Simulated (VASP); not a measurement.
# SiO2 (P1) in VASP: further runs

The runs below take SiO2 through single point, with r2SCAN.

All numbers are computed with VASP 6.6.1; they aren't measurements. Logs are shortened: lines on timing, memory, paths and dates and some standing lists are left out, and cuts for length are marked.

## 1. The cell of the first run

The typed cell holds 24 atoms: a = 10.127 Å, b = 5.063 Å, c = 10.127 Å, α = 121.42°, β = 121.42°, γ = 87.56°.

## 2. Single point, r2SCAN

File POSCAR:

```
SiO2
1.0
   -4.9545800000      4.9545800000      7.3113420000
    2.4772900000     -2.4772900000      3.6556710000
    4.9545800000      4.9545800000     -7.3113420000
Si O
8 16
Direct
    0.0092360000     -0.0052360000      0.0015600000
    0.3755790000      0.2565980000      0.2444620000
   -0.0029360000      0.0021200000      0.5009080000
    0.3752090000      0.2432500000      0.7507570000
    0.5055330000     -0.0087430000     -0.0008420000
    0.8664400000      0.2511280000      0.2430470000
    0.4950300000      0.0129940000      0.5035480000
    0.8724120000      0.2338140000      0.7463330000
    0.1858620000      0.2158500000      0.1691480000
    0.4825600000      0.6209520000      0.4222600000
    0.3855260000      0.1283340000      0.0744440000
    0.4248690000      0.0376200000      0.3250590000
    0.1814270000      0.2331890000      0.6683940000
    0.4850770000      0.6251510000      0.9242580000
    0.3881330000      0.1288150000      0.5622500000
    0.4365760000      0.0259270000      0.8243810000
    0.6807520000      0.2394610000      0.1756680000
    0.9853380000      0.6253150000      0.4171350000
    0.8843930000      0.1273320000      0.0676380000
    0.9380630000      0.0133050000      0.3265680000
    0.6867520000      0.2127870000      0.6740100000
    0.9893380000      0.6235170000      0.9211310000
    0.8917200000      0.1215870000      0.5794930000
    0.9357030000      0.0401380000      0.8249700000
```

File INCAR.step1:

```
ALGO = Normal
EDIFF = 1E-5
ENCUT = 660
GGA = PE
GGA_COMPAT = F
ISMEAR = 0
LASPH = T
LCHARG = F
LREAL = F
LWAVE = T
NBANDS = 82
NELM = 120
PREC = Accurate
SIGMA = 0.01
```

File INCAR.step2:

```
ALGO = Normal
EDIFF = 1E-6
ENCUT = 660
GGA_COMPAT = F
ISIF = 2
ISMEAR = 0
ISTART = 1
LASPH = T
LCHARG = T
LELF = T
LMIXTAU = T
LREAL = F
LVHAR = T
LWAVE = F
METAGGA = R2SCAN
NBANDS = 82
NELM = 120
PREC = Accurate
SIGMA = 0.01
```

File KPOINTS:

```
k-points
0
Gamma
  1 1 1
```

Potentials or basis: VASP PAW PBE potentials, release 64 (Si, O).

Run with:

```bash
cat potpaw_PBE.64/Si/POTCAR potpaw_PBE.64/O/POTCAR > POTCAR
cp INCAR.step1 INCAR
mpirun -np 1 vasp_gam > vasp.out
cp INCAR.step2 INCAR
mpirun -np 1 vasp_gam > vasp.out
```

OUTCAR:

```text
EDIFF = 1E-6
   ENCUT = 660
   ISIF = 2
   ISMEAR = 0
   ISTART = 1
   LASPH = T
   LREAL = F
   METAGGA = R2SCAN
   NELM = 120
   PREC = Accurate

 ion  position               nearest neighbor table
   1  0.009  0.995  0.002-   9 1.54  22 1.58  24 1.68  19 1.68   2 3.01   8 3.07   8 3.13
   2  0.376  0.257  0.244-  11 1.55  10 1.58  12 1.62   9 1.63   1 3.01   5 3.08   7 3.10   7 3.13

   3  0.997  0.002  0.501-  23 1.57  20 1.57  13 1.60  18 1.61   8 3.04   6 3.08   4 3.10   6 3.14

   4  0.375  0.243  0.751-  16 1.57  14 1.63  13 1.68  15 1.76   7 3.02   5 3.07   5 3.07   3 3.10

   5  0.506  0.991  0.999-  14 1.57  17 1.57  16 1.64  11 1.70   6 2.97   4 3.07   4 3.07   2 3.08

   6  0.866  0.251  0.243-  17 1.62  18 1.63  19 1.66  20 1.74   5 2.97   3 3.08   3 3.14
   7  0.495  0.013  0.504-  15 1.46  21 1.62  12 1.64  10 1.69   4 3.02   8 3.10   2 3.10   2 3.13

   8  0.872  0.234  0.746-  24 1.50  23 1.60  21 1.61  22 1.67   3 3.04   1 3.07   7 3.10   1 3.13

   9  0.186  0.216  0.169-   1 1.54   2 1.63
  10  0.483  0.621  0.422-   2 1.58   7 1.69
  11  0.386  0.128  0.074-   2 1.55   5 1.70
  12  0.425  0.038  0.325-   2 1.62   7 1.64
  13  0.181  0.233  0.668-   3 1.60   4 1.68
  14  0.485  0.625  0.924-   5 1.57   4 1.63
[... 8 lines left out ...]
  23  0.892  0.122  0.579-   3 1.57   8 1.60
  24  0.936  0.040  0.825-   8 1.50   1 1.68

  LATTYP: Found a base centered monoclinic cell.
 ALAT       =    10.1267688723
 B/A-ratio  =     1.3838242622
 C/A-ratio  =     0.5000000000
 COS(beta)  =    -0.0425152056

  Lattice vectors:

 A1 = (  -2.4772900000,  -7.4318700000,  -3.6556710000)
 A2 = (   7.4318700000,   2.4772900000,  -3.6556710000)
 A3 = (   2.4772900000,  -2.4772900000,   3.6556710000)

Analysis of symmetry for initial positions (statically):
=====================================================================
 Subroutine PRICEL returns:
 Original cell was already a primitive cell.

 Routine SETGRP: Setting up the symmetry group for a
 base centered monoclinic supercell.

 Subroutine GETGRP returns: Found  1 space group operations
 (whereof  1 operations were pure point group operations)
 out of a pool of  4 trial point group operations.

The static configuration has the point symmetry C_1 .

Analysis of symmetry for dynamics (positions and initial velocities):
=====================================================================
 Subroutine PRICEL returns:
 Original cell was already a primitive cell.

 Routine SETGRP: Setting up the symmetry group for a
 base centered monoclinic supercell.

 Subroutine GETGRP returns: Found  1 space group operations
 (whereof  1 operations were pure point group operations)
 out of a pool of  4 trial point group operations.

The dynamic configuration has the point symmetry C_1 .

 Subroutine INISYM returns: Found  1 space group operations
 (whereof  1 operations are pure point group operations),
 and found     1 'primitive' translations

----------------------------------------------------------------------------------------

                                     Primitive cell

  volume of cell :     358.9556

  direct lattice vectors                    reciprocal lattice vectors
    -4.954580000  4.954580000  7.311342000     0.000000000  0.100916728  0.068386898
     2.477290000 -2.477290000  3.655671000     0.201833455  0.000000000  0.136773796
     4.954580000  4.954580000 -7.311342000     0.100916728  0.100916728  0.000000000

  length of vectors
    10.126768872  5.063384436 10.126768872     0.121905511  0.243811023  0.142717805

  position of ions in fractional coordinates (direct lattice)
     0.009236000  0.994764000  0.001560000
     0.375579000  0.256598000  0.244462000
     0.997064000  0.002120000  0.500908000
     0.375209000  0.243250000  0.750757000
     0.505533000  0.991257000  0.999158000
     0.866440000  0.251128000  0.243047000
[... 16 lines left out ...]
     0.891720000  0.121587000  0.579493000
     0.935703000  0.040138000  0.824970000

  ion indices of the primitive-cell ions
   primitive index   ion index
                 1           1
                 2           2
                 3           3
                 4           4
                 5           5
                 6           6
[... 16 lines left out ...]
                23          23
                24          24

----------------------------------------------------------------------------------------

 KPOINTS: k-points

Automatic generation of k-mesh.
 Grid dimensions read from file:
 generate k-points for:    1    1    1

 Generating k-lattice:

  Cartesian coordinates                     Fractional coordinates (reciprocal lattice)
     0.000000000  0.100916728  0.068386898     1.000000000  0.000000000  0.000000000
     0.201833455  0.000000000  0.136773796     0.000000000  1.000000000  0.000000000
     0.100916728  0.100916728  0.000000000     0.000000000  0.000000000  1.000000000

  Length of vectors
     0.121905511  0.243811023  0.142717805

  Shift w.r.t. Gamma in fractional coordinates (k-lattice)
     0.000000000  0.000000000  0.000000000

 Subroutine IBZKPT returns following result:
 ===========================================

 Found      1 irreducible k-points:

 Following reciprocal coordinates:
            Coordinates               Weight
  0.000000  0.000000  0.000000      1.000000
   k-points           NKPTS =      1   k-points in BZ     NKDIM =      1   number of bands    NBANDS=     82
   number of dos      NEDOS =    301   number of ions     NIONS =     24
   total plane-waves  NPLWV = 340200
   dimension x,y,z NGX =    90 NGY =   42 NGZ =   90
   dimension x,y,z NGXF=   180 NGYF=   84 NGZF=  180
   ions per type =               8  16
   NGX,Y,Z   is equivalent  to a cutoff of  14.77, 13.79, 14.77 a.u.
   NGXF,Y,Z  is equivalent  to a cutoff of  29.55, 27.58, 29.55 a.u.
 SYSTEM =  unknown system
   PREC   = accura    normal or accurate (medium, high low for compatibility)
   ISTART =      1    job   : 0-new  1-cont  2-samecut
   ICHARG =      0    charge: 1-file 2-atom 10-const
   ISPIN  =      1    spin polarized calculation?
   LNONCOLLINEAR =      F non collinear calculations
   LSORBIT =      F    spin-orbit coupling
   LASPH  =      T    aspherical Exc in radial PAW
   ENCUT  =  660.0 eV  48.51 Ry    6.96 a.u.  21.21 10.61 21.21*2*pi/ulx,y,z
   NELM   =    120;   NELMIN=  2; NELMDL=  0     # of ELM steps
   EDIFF  = 0.1E-05   stopping-criterion for ELM
   LREAL  =      F    real-space projection
   EDIFFG = 0.1E-04   stopping-criterion for IOM
   NSW    =      0    number of steps for IOM
   IBRION =     -1    ionic relax: 0-MD 1-quasi-New 2-CG
   NFREE  =      0    steps in history (QN), initial steepest desc. (CG)
   ISIF   =      2    stress and relaxation
   ISYM   =      2    0-nonsym 1-usesym 2-fastsym
   POTIM  = 0.5000    time-step for ionic-motion
   TEBEG  =    0.0;   TEEND  =   0.0 temperature during run
   PSTRESS=    0.0 pullay stress
   NELECT =     128.0000    total number of electrons
   NUPDOWN=      -1.0000    fix difference up-down
   EMIN   =  10.00;   EMAX   =-10.00  energy-range for DOS
   EFERMI =   0.00;   METHOD = LEGACY
   ISMEAR =     0;   SIGMA  =   0.01  broadening in eV -4-tet -1-fermi 0-gaus
   EFERMI_NEDOS =   21; number of points for ismear=-14 and -15
   IALGO  =     38    algorithm
   IMIX   =      4    mixing-type and parameters
     AMIX     =   0.40;   BMIX     =  1.00
     AMIX_MAG =   1.60;   BMIX_MAG =  1.00
  volume/ion in A,a.u.               =      14.96       100.93
  Fermi-wavevector in a.u.,A,eV,Ry     =   1.160908  2.193798 18.336680  1.347708
  Thomas-Fermi vector in A             =   2.297486
   LORBIT       =      0    0 simple, 1 ext, 2 COOP (PROOUT), +10 PAW based schemes
   METAGGA = R2SCAN    functional components
   LHFCALC =     F    Hartree Fock is set to
   AEXX    =    0.0000 exact exchange contribution
   IVDW    =     0    specifies the selected vdW correction
   LEPSILON=     F    determine dielectric tensor
   LRPA    =     F    only Hartree local field effects (RPA)
 non-spin polarized calculation
 Gauss-broadening in eV      SIGMA  =   0.01
  energy-cutoff  :      660.00
  volume of cell :      358.96
 maximum number of plane-waves:      6913
 NGX is ok and might be reduce to    90
   NGX = 43   NGY = 21   NGZ = 43

 number of electron     128.0000001 magnetization

 Free energy of the ion-electron system (eV)
  ---------------------------------------------------
  ext. energy  EPLUGINS =         0.00000000
  ---------------------------------------------------
  free energy    TOTEN  =      -234.47255066 eV

  energy without entropy =     -234.47255066  energy(sigma->0) =     -234.47255066

 E-fermi :  -0.3623     XC(G=0):  -8.5845

 val. band max:       -0.4951993978   @ k =   0.0000   0.0000   0.0000
 cond. band min:       5.5248594686   @ k =   0.0000   0.0000   0.0000
 fundamental gap:      6.0200588664
 Fermi energy:        -0.3623100772

 k-point     1 :       0.0000    0.0000    0.0000
  band No.  band energies     occupation
      1     -21.3901      2.00000
      2     -20.7313      2.00000
      3     -20.6107      2.00000
      4     -20.3459      2.00000
      5     -20.1768      2.00000
      6     -19.8765      2.00000
[... 68 lines left out ...]
     75       9.8219      0.00000
     76       9.9966      0.00000
 [bands above 76 left out]

------------------------ aborting loop because EDIFF is reached ----------------------------------------

  FORCE on cell =-STRESS in cart. coord.  units (eV):
  Direction    XX          YY          ZZ          XY          YZ          ZX
  --------------------------------------------------------------------------------------
  -------------------------------------------------------------------------------------
  Total        2.8637058      3.3481166      4.3787403     -1.0429950      1.8773194      0.9166881
  in kB       12.7819820     14.9441208     19.5442491     -4.6553468      8.3793044      4.0915834
  external PRESSURE =      15.7567840 kB  Pullay stress =       0.0000000 kB

 VOLUME and BASIS-vectors are now :
 -----------------------------------------------------------------------------
  energy-cutoff  :      660.00
  volume of cell :      358.96
      direct lattice vectors                 reciprocal lattice vectors
    -4.954580000  4.954580000  7.311342000     0.000000000  0.100916728  0.068386898
     2.477290000 -2.477290000  3.655671000     0.201833455  0.000000000  0.136773796
     4.954580000  4.954580000 -7.311342000     0.100916728  0.100916728  0.000000000

 POSITION                                       TOTAL-FORCE (eV/Angst)
 -----------------------------------------------------------------------------------
      2.42629     -2.41083      3.69265         0.582468     -3.853260     -1.582017
     -0.01396      2.43638      1.89668         1.177936      1.064860     -2.772655
     -2.45299      7.41657      3.63532        -1.273503      0.547652     -0.087886
      2.46328      4.97609     -1.85652        -0.506443     -3.399652      1.273620
      4.90134      4.99948      0.01465         2.333983     -2.892720     -1.506902
     -2.46653      4.87493      5.47588        -1.680260      2.808525      0.578965
[... 16 lines left out ...]
     -1.24575      6.98804      2.72728         0.441681     -0.856790     -0.484311
     -0.44920      8.62396      0.95634        -1.697034      4.376391     -3.339988
 -----------------------------------------------------------------------------------
    total drift:                               -0.000033      0.000299      0.000307

  FREE ENERGIE OF THE ION-ELECTRON SYSTEM (eV)
  ---------------------------------------------------
  free  energy   TOTEN  =      -234.4725506605 eV

  energy  without entropy=     -234.4725506605  energy(sigma->0) =     -234.47255066
```

It took 8.9 min on 1 thread of Intel Xeon 8259CL, shared host; peak memory 0.77 GiB.

Results:

```yaml
Free_energy: -234.4726 eV
Pressure: 1.6 GPa
Largest_force: 10.847 eV/Å
```

Forces in eV/Å, atoms in the order of the input:
```
Si   0.582 -3.853 -1.582
Si   1.178  1.065 -2.773
Si  -1.274  0.548 -0.088
Si  -0.506 -3.400  1.274
Si   2.334 -2.893 -1.507
Si  -1.680  2.809  0.579
Si  -7.534  2.260  3.854
Si   2.623 -2.508  2.798
O    0.754  1.403  1.673
O    2.677  0.087  1.941
O   -3.290 -0.005  2.230
O   -1.148  0.207  0.378
O   -0.539  2.859  1.401
O   -0.769  0.790 -0.536
O    8.536 -0.877 -6.635
O   -0.847  0.208 -0.364
O   -0.303  1.557  0.942
O    0.299  0.734 -0.969
O    0.218  0.899 -0.770
O    0.319 -4.926  2.623
O    0.112 -0.500  0.044
O   -0.486  0.018 -0.688
O    0.442 -0.857 -0.484
O   -1.697  4.376 -3.340
```

Caveat: the k points lie up to 1.24 Å⁻¹ apart, too coarse for converged energies, forces and pressures; the PAW data sets were made with another functional, which shifts forces and pressure a little.

(Continued in part 2 of 2.)
